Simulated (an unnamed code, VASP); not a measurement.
**Two plane-wave programs on Al6CoNi5**

```
Al Co Ni
1.0
     4.06697    0.00011    0.00009
     0.00011    4.06681    0.00021
     0.00002    0.00011    8.73530
Al Co Ni
6 1 5
Direct
  0.00000 0.49999 0.16495
  0.00000 0.49999 0.50000
  0.00000 0.50001 0.83505
  0.50000 0.00000 0.16495
  0.50000 0.00000 0.50000
  0.50000 0.00001 0.83505
  0.00000 0.00000 0.00000
  0.00000 0.99998 0.33086
  0.00000 0.00000 0.66914
  0.50000 0.50000 0.00000
  0.50000 0.50002 0.33339
  0.50000 0.50000 0.66661
```

Change from the starting cell: cell x1, atoms moved at random (sigma 0.05 Å) and cell strained at random (1.5 %), then relaxed without symmetry.

Alike in both runs: functional PBE; k mesh 6 × 6 × 4; occupations gaussian, width 0.2 eV; no spin polarisation.

The unnamed code relaxed the structure, and its values are those at the end. VASP's run is a single point on that final structure, the one shown.

|  | VASP | unnamed code |
| --- | --- | --- |
| version | VASP 6.6.1 | unnamed code |
| potentials or method | VASP PAW PBE potentials, release 64 (Al, Co, Ni) | scalar-relativistic, plane waves, PAW |
| plane-wave cutoff (eV) | 520 | 420 |
| valence electrons in the cell | 77 | 125 |

```tsv
	VASP	unnamed code	unnamed code less VASP
gap on the k mesh at the Fermi level (eV)	none	none	-
pressure (GPa)	0.0	0.0	-0.01
```

A gap of «none» marks a metal or a gap that the smearing closes. VASP's potentials hold 77 valence electrons a cell and the unnamed code's 125, so a difference there can come from the potentials and not from the codes.

How long it took:

- unnamed code: 137 s of wall time on 4 threads of an Intel Xeon at 2.7 GHz, started by `dft run input.yaml --threads 4 --pin off --max-ram 8192MiB --backend cpu --events-out ev --progress --plain --runs-dir out`.

Each run was timed once on a shared host, so it is rough. The unnamed code's time covers its whole relaxation, of 5 steps. The unnamed code was a development build.
